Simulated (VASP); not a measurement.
# NaIrF3 (Cmcm) in VASP: further runs

The runs below take NaIrF3 through single point, relaxation of cell and atoms, with PBE.

Everything below comes from runs of VASP 6.6.1. Logs are shortened: lines on timing, memory, paths and dates and some standing lists are left out, and cuts for length are marked.

### 1 The cell of the first run

The structure is orthorhombic, space group Cmcm (No. 63). Conventional cell: a = 3.689 Å, b = 10.057 Å, c = 7.243 Å, α = 90.00°, β = 90.00°, γ = 90.00°. Na (site symmetry m2m) has 8 F at 2.40 to 2.75 Å and 2 Ir at 3.10 Å within 3.2 Å. Ir (site symmetry 2/m) has 6 F at 2.06 to 2.21 Å within 2.7 Å. Within 2.8 Å of F (site symmetry m2m) lie 2 Ir at 2.06 Å and 2 Na at 2.40 Å and 4 F at 2.79 Å. Within 2.9 Å of F (site symmetry m) lie 2 Ir at 2.21 Å and 3 F at 2.42 to 2.79 Å and 3 Na at 2.47 to 2.75 Å.

### 2 Single point, PBE

INCAR reads:

```
SYSTEM = NaIrF3
PREC = Accurate
ENCUT = 520
EDIFF = 1E-6
ISMEAR = -1
SIGMA = 0.1
LREAL = .False.
LASPH = .True.
NELM = 80
ALGO = Normal
ISIF = 2
LWAVE = .False.
LCHARG = .False.
GGA = PE
NBANDS = 48
```

KPOINTS reads:

```
Automatic mesh
0
Gamma
  6 6 3
  0 0 0
```

POSCAR reads:

```
NaIrF3
1.0
    3.6885268046     -0.0000001788      0.0000000000
    1.8442631585     -5.0286778430      0.0000000000
    0.0000000000      0.0000000000     -7.2434675797
Na Ir F
2 2 6
Direct
    0.7499278994      0.5001442011      0.7500000000
    0.2500721006      0.4998557989      0.2500000000
    0.0000000000      0.0000000000      0.0000000000
    0.0000000000      0.0000000000      0.5000000000
    0.0978875589      0.8042248822      0.7500000000
    0.9021124411      0.1957751178      0.2500000000
    0.6173851948      0.7652296104      0.0377830351
    0.3826148052      0.2347703896      0.5377830351
    0.3826148052      0.2347703896      0.9622169649
    0.6173851948      0.7652296104      0.4622169649
```

Potentials or basis: VASP PAW PBE potentials, release 64 (Na_pv, Ir, F).

The run is started by

```sh
$ cat potpaw_PBE.64/Na_pv/POTCAR potpaw_PBE.64/Ir/POTCAR potpaw_PBE.64/F/POTCAR > POTCAR
$ mpirun -np 1 vasp_std > vasp.out
```

OUTCAR:

```text
SYSTEM = NaIrF3
   PREC = Accurate
   ENCUT = 520
   EDIFF = 1E-6
   ISMEAR = -1
   LREAL = .False.
   LASPH = .True.
   NELM = 80
   ISIF = 2
   GGA = PE

 ion  position               nearest neighbor table
   1  0.750  0.500  0.750-   3 3.10   4 3.10
   2  0.250  0.500  0.250-   3 3.10   4 3.10
   3  0.000  0.000  0.000-   5 2.06   6 2.06   7 2.21   9 2.21   7 2.21   9 2.21   2 3.10   1 3.10

   4  0.000  0.000  0.500-   5 2.06   6 2.06   8 2.21  10 2.21  10 2.21   8 2.21   2 3.10   1 3.10

   5  0.098  0.804  0.750-   3 2.06   4 2.06
   6  0.902  0.196  0.250-   3 2.06   4 2.06
   7  0.617  0.765  0.038-   3 2.21   3 2.21
   8  0.383  0.235  0.538-   4 2.21   4 2.21
   9  0.383  0.235  0.962-   3 2.21   3 2.21
  10  0.617  0.765  0.462-   4 2.21   4 2.21

  LATTYP: Found a base centered orthorhombic cell.
 ALAT       =     3.6885268046
 B/A-ratio  =     2.7266591894
 C/A-ratio  =     1.9637833649

  Lattice vectors:

 A1 = (   1.8442636461,   5.0286776642,   0.0000000000)
 A2 = (   1.8442631585,  -5.0286778430,   0.0000000000)
 A3 = (   0.0000000000,   0.0000000000,  -7.2434675797)

Analysis of symmetry for initial positions (statically):
=====================================================================
 Subroutine PRICEL returns:
 Original cell was already a primitive cell.

 Routine SETGRP: Setting up the symmetry group for a
 base centered orthorhombic supercell.

 Subroutine GETGRP returns: Found  8 space group operations
 (whereof  4 operations were pure point group operations)
 out of a pool of  8 trial point group operations.

The static configuration has the point symmetry C_2h.
 The point group associated with its full space group is D_2h.

Analysis of symmetry for dynamics (positions and initial velocities):
=====================================================================
 Subroutine PRICEL returns:
 Original cell was already a primitive cell.

 Routine SETGRP: Setting up the symmetry group for a
 base centered orthorhombic supercell.

 Subroutine GETGRP returns: Found  8 space group operations
 (whereof  4 operations were pure point group operations)
 out of a pool of  8 trial point group operations.

The dynamic configuration has the point symmetry C_2h.
 The point group associated with its full space group is D_2h.

 Subroutine INISYM returns: Found  8 space group operations
 (whereof  4 operations are pure point group operations),
 and found     1 'primitive' translations

----------------------------------------------------------------------------------------

                                     Primitive cell

  volume of cell :     134.3548

  direct lattice vectors                    reciprocal lattice vectors
     3.688526805 -0.000000179  0.000000000     0.271110953  0.099429703  0.000000000
     1.844263158 -5.028677843  0.000000000    -0.000000010 -0.198859432  0.000000000
     0.000000000  0.000000000 -7.243467580     0.000000000  0.000000000 -0.138055426

  length of vectors
     3.688526805  5.356202708  7.243467580     0.288768791  0.198859432  0.138055426

  position of ions in fractional coordinates (direct lattice)
     0.749927899  0.500144201  0.750000000
     0.250072101  0.499855799  0.250000000
     0.000000000  0.000000000  0.000000000
     0.000000000  0.000000000  0.500000000
     0.097887559  0.804224882  0.750000000
     0.902112441  0.195775118  0.250000000
     0.617385195  0.765229610  0.037783035
     0.382614805  0.234770390  0.537783035
     0.382614805  0.234770390  0.962216965
     0.617385195  0.765229610  0.462216965

  ion indices of the primitive-cell ions
   primitive index   ion index
                 1           1
                 2           2
                 3           3
                 4           4
                 5           5
                 6           6
                 7           7
                 8           8
                 9           9
                10          10

----------------------------------------------------------------------------------------

 KPOINTS: Automatic mesh

Automatic generation of k-mesh.
 Grid dimensions read from file:
 generate k-points for:    6    6    3

 Generating k-lattice:

  Cartesian coordinates                     Fractional coordinates (reciprocal lattice)
     0.045185159  0.016571617  0.000000000     0.166666667  0.000000000  0.000000000
    -0.000000002 -0.033143239  0.000000000     0.000000000  0.166666667  0.000000000
     0.000000000  0.000000000 -0.046018475     0.000000000  0.000000000  0.333333333

  Length of vectors
     0.048128132  0.033143239  0.046018475

  Shift w.r.t. Gamma in fractional coordinates (k-lattice)
     0.000000000  0.000000000  0.000000000

 Subroutine IBZKPT returns following result:
 ===========================================

 Found     26 irreducible k-points:

 Following reciprocal coordinates:
            Coordinates               Weight
  0.000000  0.000000  0.000000      1.000000
  0.166667 -0.000000  0.000000      4.000000
  0.333333 -0.000000  0.000000      4.000000
  0.500000  0.000000  0.000000      2.000000
 -0.000000  0.166667  0.000000      2.000000
  0.333333  0.166667  0.000000      2.000000
[... 16 lines left out ...]
 -0.000000  0.333333  0.333333      4.000000
 -0.333333  0.333333  0.333333      4.000000
 [... further k-points ...]
   k-points           NKPTS =     26   k-points in BZ     NKDIM =     26   number of bands    NBANDS=     48
   number of dos      NEDOS =    301   number of ions     NIONS =     10
   total plane-waves  NPLWV =  60480
   dimension x,y,z NGX =    28 NGY =   40 NGZ =   54
   dimension x,y,z NGXF=    56 NGYF=   80 NGZF=  108
   ions per type =               2   2   6
   NGX,Y,Z   is equivalent  to a cutoff of  12.62, 12.42, 12.39 a.u.
   NGXF,Y,Z  is equivalent  to a cutoff of  25.24, 24.83, 24.79 a.u.
 SYSTEM =  NaIrF3
   PREC   = accura    normal or accurate (medium, high low for compatibility)
   ISTART =      0    job   : 0-new  1-cont  2-samecut
   ICHARG =      2    charge: 1-file 2-atom 10-const
   ISPIN  =      1    spin polarized calculation?
   LNONCOLLINEAR =      F non collinear calculations
   LSORBIT =      F    spin-orbit coupling
   LASPH  =      T    aspherical Exc in radial PAW
   ENCUT  =  520.0 eV  38.22 Ry    6.18 a.u.   6.86  9.96 13.47*2*pi/ulx,y,z
   NELM   =     80;   NELMIN=  2; NELMDL= -5     # of ELM steps
   EDIFF  = 0.1E-05   stopping-criterion for ELM
   LREAL  =      F    real-space projection
   EDIFFG = 0.1E-04   stopping-criterion for IOM
   NSW    =      0    number of steps for IOM
   IBRION =     -1    ionic relax: 0-MD 1-quasi-New 2-CG
   NFREE  =      0    steps in history (QN), initial steepest desc. (CG)
   ISIF   =      2    stress and relaxation
   ISYM   =      2    0-nonsym 1-usesym 2-fastsym
   POTIM  = 0.5000    time-step for ionic-motion
   TEBEG  =    0.0;   TEEND  =   0.0 temperature during run
   PSTRESS=    0.0 pullay stress
   NELECT =      74.0000    total number of electrons
   NUPDOWN=      -1.0000    fix difference up-down
   EMIN   =  10.00;   EMAX   =-10.00  energy-range for DOS
   EFERMI =   0.00;   METHOD = LEGACY
   ISMEAR =    -1;   SIGMA  =   0.10  broadening in eV -4-tet -1-fermi 0-gaus
   EFERMI_NEDOS =   21; number of points for ismear=-14 and -15
   IALGO  =     38    algorithm
   IMIX   =      4    mixing-type and parameters
     AMIX     =   0.40;   BMIX     =  1.00
     AMIX_MAG =   1.60;   BMIX_MAG =  1.00
  volume/ion in A,a.u.               =      13.44        90.67
  Fermi-wavevector in a.u.,A,eV,Ry     =   1.341944  2.535906 24.501549  1.800813
  Thomas-Fermi vector in A             =   2.470137
   LORBIT       =      0    0 simple, 1 ext, 2 COOP (PROOUT), +10 PAW based schemes
   GGA     = PE    functional components
   LHFCALC =     F    Hartree Fock is set to
   AEXX    =    0.0000 exact exchange contribution
   IVDW    =     0    specifies the selected vdW correction
   LEPSILON=     F    determine dielectric tensor
   LRPA    =     F    only Hartree local field effects (RPA)
 non-spin polarized calculation
  energy-cutoff  :      520.00
  volume of cell :      134.35
 maximum number of plane-waves:      3640
   NGX = 13   NGY = 19   NGZ = 27

 number of electron      73.9999974 magnetization

 Free energy of the ion-electron system (eV)
  ---------------------------------------------------
  ext. energy  EPLUGINS =         0.00000000
  ---------------------------------------------------
  free energy    TOTEN  =       -44.89749395 eV

  energy without entropy =      -44.82962442  energy(sigma->0) =      -44.86355918

 E-fermi :   3.4710     XC(G=0):  -9.8639

 val. band max:        3.3263445643   @ k =   0.3333   0.1667   0.0000
 cond. band min:       3.6404716771   @ k =  -0.0000   0.5000   0.0000
 fundamental gap:      0.3141271127
 Fermi energy:         3.4709550153

 k-point     1 :       0.0000    0.0000    0.0000
  band No.  band energies     occupation
      1     -22.6206      2.00000
      2     -22.3344      2.00000
      3     -21.3514      2.00000
      4     -21.2682      2.00000
      5     -20.8695      2.00000
      6     -20.7381      2.00000
[... 40 lines left out ...]
     47      11.7736      0.00000
     48      12.7900      0.00000

 k-point     2 :       0.1667   -0.0000    0.0000
  band No.  band energies     occupation
      1     -22.6122      2.00000
      2     -22.3315      2.00000
      3     -21.2970      2.00000
      4     -21.2355      2.00000
      5     -20.8953      2.00000
      6     -20.7812      2.00000
[... 40 lines left out ...]
     47      11.9268      0.00000
     48      12.4356      0.00000

 k-point     3 :       0.3333   -0.0000    0.0000
  band No.  band energies     occupation
      1     -22.5945      2.00000
      2     -22.3271      2.00000
      3     -21.1802      2.00000
      4     -21.1790      2.00000
      5     -20.9303      2.00000
      6     -20.8645      2.00000
[... 40 lines left out ...]
     47      11.4592      0.00000
     48      12.3231      0.00000

 k-point     4 :       0.5000    0.0000    0.0000
  band No.  band energies     occupation
      1     -22.5852      2.00000
      2     -22.3254      2.00000
      3     -21.1552      2.00000
      4     -21.1123      2.00000
      5     -20.9435      2.00000
      6     -20.9110      2.00000
[... 958 lines left out ...]
     47      12.3921      0.00000
     48      12.7370      0.00000

 k-point    23 :      -0.0000    0.3333    0.3333
  band No.  band energies     occupation
      1     -22.5514      2.00000
      2     -22.4116      2.00000
      3     -21.2671      2.00000
      4     -21.2596      2.00000
      5     -20.8938      2.00000
      6     -20.8512      2.00000
[... 40 lines left out ...]
     47      12.6498      0.00000
     48      13.2255      0.00000

 k-point    24 :      -0.3333    0.3333    0.3333
  band No.  band energies     occupation
      1     -22.5272      2.00000
      2     -22.3973      2.00000
      3     -21.1825      2.00000
      4     -21.1424      2.00000
      5     -20.9324      2.00000
      6     -20.9002      2.00000
[... 40 lines left out ...]
     47      11.6213      0.00000
     48      12.0007      0.00000

 [... further k-points ...]
[... 5 lines left out ...]
  --------------------------------------------------------------------------------------
  -------------------------------------------------------------------------------------
  Total       -0.1241962     -0.0048407      0.3553747      0.0000000      0.0000000      0.0000000
  in kB       -1.4810366     -0.0577256      4.2378332      0.0000001      0.0000000      0.0000000
  external PRESSURE =       0.8996903 kB  Pullay stress =       0.0000000 kB

 VOLUME and BASIS-vectors are now :
 -----------------------------------------------------------------------------
  energy-cutoff  :      520.00
  volume of cell :      134.35
      direct lattice vectors                 reciprocal lattice vectors
     3.688526805 -0.000000179  0.000000000     0.271110953  0.099429703  0.000000000
     1.844263158 -5.028677843  0.000000000    -0.000000010 -0.198859432  0.000000000
     0.000000000  0.000000000 -7.243467580     0.000000000  0.000000000 -0.138055426

 POSITION                                       TOTAL-FORCE (eV/Angst)
 -----------------------------------------------------------------------------------
      3.68853     -2.51506     -5.43260         0.000000      0.002753      0.000000
      1.84426     -2.51361     -1.81087        -0.000000     -0.002753     -0.000000
      0.00000      0.00000      0.00000         0.000000      0.000000      0.000000
      0.00000      0.00000     -3.62173        -0.000000      0.000000      0.000000
      1.84426     -4.04419     -5.43260         0.000000      0.066045     -0.000000
      3.68853     -0.98449     -1.81087        -0.000000     -0.066045      0.000000
      3.68853     -3.84809     -0.27368         0.000000      0.023733     -0.011743
      1.84426     -1.18058     -3.89541        -0.000000     -0.023733     -0.011743
      1.84426     -1.18058     -6.96979        -0.000000     -0.023733      0.011743
      3.68853     -3.84809     -3.34805         0.000000      0.023733      0.011743
 -----------------------------------------------------------------------------------
    total drift:                                0.000000      0.000000     -0.000000

  FREE ENERGIE OF THE ION-ELECTRON SYSTEM (eV)
  ---------------------------------------------------
  free  energy   TOTEN  =       -44.8974939482 eV

  energy  without entropy=      -44.8296244210  energy(sigma->0) =      -44.86355918
```

Wall time 1.8 min (1 thread of Intel Xeon 6975P-C (Granite Rapids), shared host); peak memory 0.3 GiB.

What came out:

```yaml
Free_energy: -44.8975 eV
Pressure: 0.1 GPa
Largest_force: 0.066 eV/Å
Band_gap_on_the_k_mesh: zero (bands 37 and 38 overlap by 0.95 eV)
```

Forces in eV/Å, atoms in the order of the input:
```
Na   0.000  0.003  0.000
Na   0.000 -0.003  0.000
Ir   0.000  0.000  0.000
Ir   0.000  0.000  0.000
F    0.000  0.066  0.000
F    0.000 -0.066  0.000
F    0.000  0.024 -0.012
F    0.000 -0.024 -0.012
F    0.000 -0.024  0.012
F    0.000  0.024  0.012
```

Levels at points of the mesh, in eV from the Fermi level:
| k point | band 34 | band 35 | band 36 | band 37 | band 38 | band 39 |
| --- | --- | --- | --- | --- | --- | --- |
| (0.00, 0.00, 0.00) | -1.47 | -1.43 | -1.01 | 0.27 | 0.64 | 0.70 |
| (0.50, 0.00, 0.00) | -1.47 | -1.44 | -1.10 | -0.62 | -0.56 | 0.44 |
| (0.00, 0.50, 0.00) | -1.58 | -1.43 | -1.01 | 0.17 | 0.94 | 1.03 |

Caveat: spin-orbit coupling is left out, which moves the levels of the heavy elements.

### 3 Relaxation of cell and atoms, PBE

This run uses another cell than the first one, of 12.32 Å³/atom.

INCAR reads:

```
  ALGO = Normal
  EDIFF = 1E-7
  EDIFFG = -0.01
  ENCUT = 600
  GGA = PE
  IBRION = 2
  ISIF = 3
  ISMEAR = -1
  LASPH = T
  LCHARG = F
  LREAL = F
  LWAVE = F
  NELM = 80
  NSW = 100
  PREC = Accurate
  SIGMA = 0.1
```

KPOINTS reads:

```
k-points
0
Gamma
  6 6 3
```

POSCAR reads:

```
NaIrF3
1.0
    3.1702430000      0.0000000000      0.0000000000
    1.5851210000     -5.1572250000      0.0000000000
    0.0000000000      0.0000000000     -7.5360130000
Na Ir F
2 2 6
Direct
    0.7457000000      0.5086000000      0.7500000000
    0.2543000000      0.4914000000      0.2500000000
    0.0000000000      0.0000000000      0.0000000000
    0.0000000000      0.0000000000      0.5000000000
    0.0842000000      0.8316000000      0.7500000000
    0.9158000000      0.1684000000      0.2500000000
    0.6278000000      0.7444000000      0.0563000000
    0.3722000000      0.2556000000      0.5563000000
    0.3722000000      0.2556000000      0.9437000000
    0.6278000000      0.7444000000      0.4437000000
```

Potentials or basis: VASP PAW PBE potentials, release 64 (Na_pv, Ir, F).

The run is started by

```sh
$ cat potpaw_PBE.64/Na_pv/POTCAR potpaw_PBE.64/Ir/POTCAR potpaw_PBE.64/F/POTCAR > POTCAR
$ mpirun -np 1 vasp_std > vasp.out
```

Run time: 33 min. Hardware: 1 thread of Intel Xeon 6975P-C (Granite Rapids), shared host; peak memory 0.35 GiB.

It converged, with:

| Property | Result |
| --- | --- |
| Free energy | -44.8752 eV |
| Relaxed volume | 13.36 Å³/atom |
| Relaxed cell | a = 3.673 Å, b = 5.328 Å, c = 7.274 Å, α = 90.00°, β = 90.00°, γ = 69.84° |
| Space group after relaxing (to 0.1 Å) | Cmcm (No. 63) |
| Energy gained by relaxing | 124.0 meV/atom |
| Ionic steps | 25 |
| Pressure after relaxing | 0.0 GPa |
| Largest force after relaxing | 0.010 eV/Å |
| Band gap on the k mesh | zero (bands 37 and 38 overlap by 0.91 eV) |

Forces in eV/Å, atoms in the order of the input:
```
Na   0.000  0.010  0.000
Na   0.000 -0.010  0.000
Ir   0.000  0.000  0.000
Ir   0.000  0.000  0.000
F    0.000 -0.004  0.000
F    0.000  0.004  0.000
F    0.000 -0.009  0.004
F    0.000  0.009  0.004
F    0.000  0.009 -0.004
F    0.000 -0.009 -0.004
```

Stress tensor (GPa, compression positive):
```
-0.05  0.00  0.00
 0.00  0.03  0.00
 0.00  0.00 -0.04
```

The path:
| step | energy change (eV) | largest force (eV/Å) | pressure (GPa) | volume (Å³) |
| --- | --- | --- | --- | --- |
| 1 | 0.0000 | 1.0792 | 13.52 | 123.21 |
| 2 | -0.5125 | 0.6373 | -4.88 | 142.65 |
| 3 | -0.6340 | 0.2227 | -0.41 | 136.01 |
| 4 | -0.6987 | 0.2995 | -0.43 | 135.90 |
| 5 | -0.9081 | 0.5037 | -0.82 | 135.38 |
| 6 | -1.0732 | 0.4528 | -2.14 | 133.45 |
| 7 | -1.0864 | 0.5638 | -1.69 | 134.33 |
| 8 | -1.0957 | 0.5431 | -1.85 | 134.08 |
| 9 | -1.1411 | 0.2902 | -0.15 | 131.84 |
| 10 | -1.1430 | 0.2330 | 0.31 | 131.27 |
| 11 | -1.1658 | 0.1695 | 0.51 | 131.50 |
| 12 | -1.1898 | 0.0746 | 1.09 | 132.05 |
| 13 | -1.2067 | 0.0723 | -0.06 | 133.70 |
| 14 | -1.2108 | 0.1223 | -1.03 | 135.16 |
| 15 | -1.2258 | 0.0844 | -0.85 | 135.13 |
| 16 | -1.2358 | 0.0505 | -0.53 | 135.06 |
| 17 | -1.2360 | 0.0463 | -0.48 | 135.04 |
| 18 | -1.2376 | 0.0527 | 0.20 | 134.09 |
| 19 | -1.2376 | 0.0478 | 0.09 | 134.24 |
| 20 | -1.2386 | 0.0351 | 0.03 | 134.13 |
| 21 | -1.2389 | 0.0248 | -0.05 | 133.99 |
| 22 | -1.2393 | 0.0178 | -0.02 | 133.82 |
| 23 | -1.2395 | 0.0133 | 0.03 | 133.55 |
| 24 | -1.2395 | 0.0139 | 0.03 | 133.57 |
| 25 | -1.2396 | 0.0099 | -0.02 | 133.64 |

Final structure:
```yaml
crystal:
  lattice:
    - [3.67335, 0.00000, 0.00000]
    - [1.83667, -5.00179, 0.00000]
    - [0.00000, 0.00000, -7.27364]
  atoms:
    - { symbol: Na, position: [0.75000, 0.49999, 0.75000] }
    - { symbol: Na, position: [0.25000, 0.50001, 0.25000] }
    - { symbol: Ir, position: [0.00000, 0.00000, 0.00000] }
    - { symbol: Ir, position: [0.00000, 0.00000, 0.50000] }
    - { symbol: F, position: [0.09856, 0.80288, 0.75000] }
    - { symbol: F, position: [0.90144, 0.19712, 0.25000] }
    - { symbol: F, position: [0.61830, 0.76341, 0.03910] }
    - { symbol: F, position: [0.38170, 0.23659, 0.53910] }
    - { symbol: F, position: [0.38170, 0.23659, 0.96090] }
    - { symbol: F, position: [0.61830, 0.76341, 0.46090] }
```

Levels at points of the mesh, in eV from the Fermi level:
```
           k point  band 33  band 34  band 35  band 36  band 37  band 38  band 39  band 40
(0.00, 0.00, 0.00)    -1.80    -1.47    -1.44    -1.03     0.25     0.64     0.68     1.00
(0.50, 0.00, 0.00)    -1.83    -1.48    -1.46    -1.11    -0.60    -0.53     0.39     1.28
(0.00, 0.50, 0.00)    -1.86    -1.58    -1.44    -1.03     0.13     0.94     1.04     1.05
```

Caveat: a cell axis changed by over 15 % at a fixed basis, so the end point is rough; spin-orbit coupling is left out, which moves the levels of the heavy elements.

The gap in the log of VASP goes by the Fermi energy; the results here count the filled bands.